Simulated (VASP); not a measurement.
# W (Pbcm) in VASP: a series of runs

W is run at these levels: PBE; tasks: single point, relaxation of cell and atoms.

Program: VASP 6.6.1. These are calculated values, not measurements. Logs are shortened: lines on timing, memory, paths and dates and some standing lists are left out, and cuts for length are marked.

### Step 1. The cell of the first run

Symmetry: Pbcm, No. 57, orthorhombic system. Conventional cell: a = 2.641 Å, b = 5.236 Å, c = 4.797 Å, α = 90.00°, β = 90.00°, γ = 90.00°. Within 3.5 Å of W (site symmetry m) lie 12 W at 2.64 to 3.08 Å.

### Step 2. Single point, PBE

Input file INCAR:

```
PREC = Accurate
ENCUT = 520
EDIFF = 1E-6
ISMEAR = -1
SIGMA = 0.05
LREAL = F
LASPH = T
NELM = 60
ALGO = Fast
ISIF = 2
LWAVE = F
LCHARG = F
GGA = PE
NBANDS = 36
```

Input file KPOINTS:

```
Automatic mesh
0
Gamma
  7 5 5
```

Input file POSCAR:

```
W
1.0
    2.6413019877      0.0000000000      0.0000000000
    0.0000000000      5.2355369406      0.0000000000
    0.0000000000      0.0000000000      4.7974043395
W
4
Direct
    0.8066611996      0.9031347661      0.7500000000
    0.1933388004      0.4031347661      0.7500000000
    0.1933388004      0.0968652339      0.2500000000
    0.8066611996      0.5968652339      0.2500000000
```

Potentials or basis: VASP PAW PBE potentials, release 64 (W_sv).

On the command line:

```
$ cat potpaw_PBE.64/W_sv/POTCAR > POTCAR
$ mpirun -np 1 vasp_std > vasp.out
```

OUTCAR:

```text
PREC = Accurate
   ENCUT = 520
   EDIFF = 1E-6
   ISMEAR = -1
   LREAL = F
   LASPH = T
   NELM = 60
   ISIF = 2
   GGA = PE

 ion  position               nearest neighbor table
   1  0.807  0.903  0.750-   3 2.80   3 2.80   2 2.81   2 2.81   4 2.89   4 2.89   3 3.07   3 3.07
                             2 3.08   2 3.08
   2  0.193  0.403  0.750-   4 2.80   4 2.80   1 2.81   1 2.81   3 2.89   3 2.89   4 3.07   4 3.07
                             1 3.08   1 3.08
   3  0.193  0.097  0.250-   1 2.80   1 2.80   4 2.81   4 2.81   2 2.89   2 2.89   1 3.07   1 3.07
                             4 3.08   4 3.08
   4  0.807  0.597  0.250-   2 2.80   2 2.80   3 2.81   3 2.81   1 2.89   1 2.89   2 3.07   2 3.07
                             3 3.08   3 3.08

  LATTYP: Found a simple orthorhombic cell.
 ALAT       =     2.6413019877
 B/A-ratio  =     1.8163028544
 C/A-ratio  =     1.9821803660

  Lattice vectors:

 A1 = (  -2.6413019877,   0.0000000000,   0.0000000000)
 A2 = (   0.0000000000,   0.0000000000,   4.7974043395)
 A3 = (   0.0000000000,   5.2355369406,   0.0000000000)

Analysis of symmetry for initial positions (statically):
=====================================================================
 Subroutine PRICEL returns:
 Original cell was already a primitive cell.

 Routine SETGRP: Setting up the symmetry group for a
 simple orthorhombic supercell.

 Subroutine GETGRP returns: Found  8 space group operations
 (whereof  2 operations were pure point group operations)
 out of a pool of  8 trial point group operations.

The static configuration has the point symmetry S_2 .
 The point group associated with its full space group is D_2h.

Analysis of symmetry for dynamics (positions and initial velocities):
=====================================================================
 Subroutine PRICEL returns:
 Original cell was already a primitive cell.

 Routine SETGRP: Setting up the symmetry group for a
 simple orthorhombic supercell.

 Subroutine GETGRP returns: Found  8 space group operations
 (whereof  2 operations were pure point group operations)
 out of a pool of  8 trial point group operations.

The dynamic configuration has the point symmetry S_2 .
 The point group associated with its full space group is D_2h.

 Subroutine INISYM returns: Found  8 space group operations
 (whereof  2 operations are pure point group operations),
 and found     1 'primitive' translations

----------------------------------------------------------------------------------------

                                     Primitive cell

  volume of cell :      66.3415

  direct lattice vectors                    reciprocal lattice vectors
     2.641301988  0.000000000  0.000000000     0.378601161  0.000000000  0.000000000
     0.000000000  5.235536941  0.000000000     0.000000000  0.191002377  0.000000000
     0.000000000  0.000000000  4.797404339     0.000000000  0.000000000  0.208446053

  length of vectors
     2.641301988  5.235536941  4.797404339     0.378601161  0.191002377  0.208446053

  position of ions in fractional coordinates (direct lattice)
     0.806661200  0.903134766  0.750000000
     0.193338800  0.403134766  0.750000000
     0.193338800  0.096865234  0.250000000
     0.806661200  0.596865234  0.250000000

  ion indices of the primitive-cell ions
   primitive index   ion index
                 1           1
                 2           2
                 3           3
                 4           4

----------------------------------------------------------------------------------------

 KPOINTS: Automatic mesh

Automatic generation of k-mesh.
 Grid dimensions read from file:
 generate k-points for:    7    5    5

 Generating k-lattice:

  Cartesian coordinates                     Fractional coordinates (reciprocal lattice)
     0.054085880  0.000000000  0.000000000     0.142857143  0.000000000  0.000000000
     0.000000000  0.038200475  0.000000000     0.000000000  0.200000000  0.000000000
     0.000000000  0.000000000  0.041689211     0.000000000  0.000000000  0.200000000

  Length of vectors
     0.054085880  0.038200475  0.041689211

  Shift w.r.t. Gamma in fractional coordinates (k-lattice)
     0.000000000  0.000000000  0.000000000

 Subroutine IBZKPT returns following result:
 ===========================================

 Found     36 irreducible k-points:

 Following reciprocal coordinates:
            Coordinates               Weight
  0.000000  0.000000  0.000000      1.000000
  0.142857  0.000000  0.000000      2.000000
  0.285714  0.000000  0.000000      2.000000
  0.428571  0.000000  0.000000      2.000000
  0.000000  0.200000  0.000000      2.000000
  0.142857  0.200000  0.000000      4.000000
[... 16 lines left out ...]
  0.285714  0.400000  0.200000      8.000000
  0.428571  0.400000  0.200000      8.000000
 [... further k-points ...]
   k-points           NKPTS =     36   k-points in BZ     NKDIM =     36   number of bands    NBANDS=     36
   number of dos      NEDOS =    301   number of ions     NIONS =      4
   total plane-waves  NPLWV =  28800
   dimension x,y,z NGX =    20 NGY =   40 NGZ =   36
   dimension x,y,z NGXF=    40 NGYF=   80 NGZF=   72
   ions per type =               4
   NGX,Y,Z   is equivalent  to a cutoff of  12.59, 12.70, 12.48 a.u.
   NGXF,Y,Z  is equivalent  to a cutoff of  25.18, 25.40, 24.95 a.u.
 SYSTEM =  unknown system
   PREC   = accura    normal or accurate (medium, high low for compatibility)
   ISTART =      0    job   : 0-new  1-cont  2-samecut
   ICHARG =      2    charge: 1-file 2-atom 10-const
   ISPIN  =      1    spin polarized calculation?
   LNONCOLLINEAR =      F non collinear calculations
   LSORBIT =      F    spin-orbit coupling
   LASPH  =      T    aspherical Exc in radial PAW
   ENCUT  =  520.0 eV  38.22 Ry    6.18 a.u.   4.91  9.73  8.92*2*pi/ulx,y,z
   NELM   =     60;   NELMIN=  2; NELMDL= -5     # of ELM steps
   EDIFF  = 0.1E-05   stopping-criterion for ELM
   LREAL  =      F    real-space projection
[... 7 lines left out ...]
   TEBEG  =    0.0;   TEEND  =   0.0 temperature during run
   PSTRESS=    0.0 pullay stress
   NELECT =      56.0000    total number of electrons
   NUPDOWN=      -1.0000    fix difference up-down
   EMIN   =  10.00;   EMAX   =-10.00  energy-range for DOS
   EFERMI =   0.00;   METHOD = LEGACY
   ISMEAR =    -1;   SIGMA  =   0.05  broadening in eV -4-tet -1-fermi 0-gaus
   EFERMI_NEDOS =   21; number of points for ismear=-14 and -15
   IALGO  =     68    algorithm
   IMIX   =      4    mixing-type and parameters
     AMIX     =   0.40;   BMIX     =  1.00
     AMIX_MAG =   1.60;   BMIX_MAG =  1.00
  volume/ion in A,a.u.               =      16.59       111.92
  Fermi-wavevector in a.u.,A,eV,Ry     =   1.547185  2.923756 32.569382  2.393782
  Thomas-Fermi vector in A             =   2.652315
   LORBIT       =      0    0 simple, 1 ext, 2 COOP (PROOUT), +10 PAW based schemes
   GGA     = PE    functional components
   LHFCALC =     F    Hartree Fock is set to
   AEXX    =    0.0000 exact exchange contribution
   IVDW    =     0    specifies the selected vdW correction
   LEPSILON=     F    determine dielectric tensor
   LRPA    =     F    only Hartree local field effects (RPA)
 non-spin polarized calculation
 RMM-DIIS sequential band-by-band and
  energy-cutoff  :      520.00
  volume of cell :       66.34
 maximum number of plane-waves:      1812
 NGX is ok and might be reduce to    20

 number of electron      55.9999993 magnetization

 Free energy of the ion-electron system (eV)
  ---------------------------------------------------
  ext. energy  EPLUGINS =         0.00000000
  ---------------------------------------------------
  free energy    TOTEN  =       -50.18093126 eV

  energy without entropy =      -50.15699605  energy(sigma->0) =      -50.16896366

 E-fermi :  10.6242     XC(G=0): -13.3564

 val. band max:       10.6213448276   @ k =   0.0000   0.2000   0.0000
 cond. band min:      10.6444589365   @ k =   0.1429   0.4000   0.0000
 fundamental gap:      0.0231141088
 Fermi energy:        10.6241743230

 k-point     1 :       0.0000    0.0000    0.0000
  band No.  band energies     occupation
      1     -63.3616      2.00000
      2     -63.2753      2.00000
      3     -63.2723      2.00000
      4     -63.2477      2.00000
      5     -28.0803      2.00000
      6     -27.9646      2.00000
[... 28 lines left out ...]
     35      14.5028      0.00000
     36      14.7248      0.00000

 k-point     2 :       0.1429    0.0000    0.0000
  band No.  band energies     occupation
      1     -63.3404      2.00000
      2     -63.2581      2.00000
      3     -63.2553      2.00000
      4     -63.2343      2.00000
      5     -28.0257      2.00000
      6     -27.9134      2.00000
[... 28 lines left out ...]
     35      14.3207      0.00000
     36      14.5803      0.00000

 k-point     3 :       0.2857    0.0000    0.0000
  band No.  band energies     occupation
      1     -63.2913      2.00000
      2     -63.2192      2.00000
      3     -63.2168      2.00000
      4     -63.2052      2.00000
      5     -27.8910      2.00000
      6     -27.8308      2.00000
[... 28 lines left out ...]
     35      13.8727      0.00000
     36      13.8832      0.00000

 k-point     4 :       0.4286    0.0000    0.0000
  band No.  band energies     occupation
      1     -63.2494      2.00000
      2     -63.1878      2.00000
      3     -63.1859      2.00000
      4     -63.1841      2.00000
      5     -28.1386      2.00000
      6     -28.0605      2.00000
[... 28 lines left out ...]
     35      15.0759      0.00000
     36      15.0955      0.00000

 k-point     5 :       0.0000    0.2000    0.0000
  band No.  band energies     occupation
      1     -63.3543      2.00000
      2     -63.2859      2.00000
      3     -63.2690      2.00000
      4     -63.2478      2.00000
      5     -28.0489      2.00000
      6     -27.8954      2.00000
[... 655 lines left out ...]
 k-point    22 :       0.1429    0.4000    0.2000
  band No.  band energies     occupation
      1     -63.3085      2.00000
      2     -63.2858      2.00000
      3     -63.2516      2.00000
      4     -63.2423      2.00000
      5     -27.8675      2.00000
      6     -27.8451      2.00000
[... 28 lines left out ...]
     35      13.8937      0.00000
     36      14.1096      0.00000

 k-point    23 :       0.2857    0.4000    0.2000
  band No.  band energies     occupation
      1     -63.2643      2.00000
      2     -63.2450      2.00000
      3     -63.2150      2.00000
      4     -63.2084      2.00000
      5     -27.8763      2.00000
      6     -27.8581      2.00000
[... 28 lines left out ...]
     35      13.5068      0.00000
     36      14.4819      0.00000

 k-point    24 :       0.4286    0.4000    0.2000
  band No.  band energies     occupation
      1     -63.2276      2.00000
      2     -63.2121      2.00000
      3     -63.1859      2.00000
      4     -63.1817      2.00000
      5     -28.1917      2.00000
      6     -28.1696      2.00000
[... 28 lines left out ...]
     35      15.1392      0.00000
     36      15.6337      0.00000

 [... further k-points ...]

------------------------ aborting loop because EDIFF is reached ----------------------------------------

  FORCE on cell =-STRESS in cart. coord.  units (eV):
  Direction    XX          YY          ZZ          XY          YZ          ZX
  --------------------------------------------------------------------------------------
  -------------------------------------------------------------------------------------
  Total        0.3122350      0.1521317      0.1473282      0.0000000      0.0000000     -0.0000000
  in kB        7.5406109      3.6740460      3.5580391      0.0000000      0.0000000     -0.0000000
  external PRESSURE =       4.9242320 kB  Pullay stress =       0.0000000 kB

 VOLUME and BASIS-vectors are now :
 -----------------------------------------------------------------------------
  energy-cutoff  :      520.00
  volume of cell :       66.34
      direct lattice vectors                 reciprocal lattice vectors
     2.641301988  0.000000000  0.000000000     0.378601161  0.000000000  0.000000000
     0.000000000  5.235536941  0.000000000     0.000000000  0.191002377  0.000000000
     0.000000000  0.000000000  4.797404339     0.000000000  0.000000000  0.208446053

 POSITION                                       TOTAL-FORCE (eV/Angst)
 -----------------------------------------------------------------------------------
      2.13064      4.72840      3.59805        -0.006225      0.000041     -0.000000
      0.51067      2.11063      3.59805         0.006225      0.000041     -0.000000
      0.51067      0.50714      1.19935         0.006225     -0.000041      0.000000
      2.13064      3.12491      1.19935        -0.006225     -0.000041     -0.000000
 -----------------------------------------------------------------------------------
    total drift:                                0.000000      0.000000     -0.000000

  FREE ENERGIE OF THE ION-ELECTRON SYSTEM (eV)
  ---------------------------------------------------
  free  energy   TOTEN  =       -50.1809312635 eV

  energy  without entropy=      -50.1569960539  energy(sigma->0) =      -50.16896366
```

It took 61 s on 1 thread of Intel Xeon Platinum 8488C (Sapphire Rapids), shared host; peak memory 0.2 GiB.

Results:

```yaml
Free_energy: -50.1809 eV
Pressure: 0.5 GPa
Largest_force: 0.006 eV/Å
Band_gap_on_the_k_mesh: zero (bands 28 and 29 overlap by 0.83 eV)
```

Forces in eV/Å, atoms in the order of the input:
```
W   -0.006  0.000  0.000
W    0.006  0.000  0.000
W    0.006  0.000  0.000
W   -0.006  0.000  0.000
```

Caveat: spin-orbit coupling is left out, which moves the levels of the heavy elements.

(Part 1 of 2 ends here.)

The gap in the log of VASP goes by the Fermi energy; the results here count the filled bands.